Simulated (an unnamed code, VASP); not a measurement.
# Ag2O in VASP and in the unnamed code

```
Ag O
1.0
     4.75612    0.00000    0.00000
     0.00000    4.75612    0.00000
     0.00000    0.00000    4.75612
Ag O
4 2
Direct
  0.25000 0.25000 0.25000
  0.25000 0.75000 0.75000
  0.75000 0.75000 0.25000
  0.75000 0.25000 0.75000
  0.00000 0.00000 0.00000
  0.50000 0.50000 0.50000
```

Alike in both runs: task single point; functional r2SCAN; k mesh 4 × 4 × 4; occupations fermi-dirac, width 0.02 eV; no spin polarisation.

```csv
,VASP,unnamed code
version,VASP 6.6.1,unnamed code
potentials or method,"VASP PAW PBE potentials, release 64 (Ag, O)","plane waves, PAW"
plane-wave cutoff (eV),660,500
valence electrons in the cell,56,88
```

|  | VASP | unnamed code | unnamed code less VASP |
| --- | --- | --- | --- |
| pressure (GPa) | -0.1 | 0.1 | +0.18 |

VASP's potentials were made for PBE, not for r2SCAN. VASP's potentials hold 56 valence electrons a cell and the unnamed code's 88, so a difference there can come from the potentials and not from the codes.

Time and hardware:

|  | VASP | unnamed code |
| --- | --- | --- |
| wall time | not given | 3.7 s |
| run on | 1 core | 2 threads |
| processor | Intel Xeon 6975P-C (Granite Rapids) | Arm Neoverse V2 |
| launch command | `mpirun -np 1 vasp_std > vasp.out` | `dft run input.yaml --threads 2 --pin off --max-ram 3686MiB --backend cpu --events-out ev --progress --plain --runs-dir out` |

Each run was timed once on a shared host, so it is rough. A run may also have computed things that aren't shown. The unnamed code was a development build.
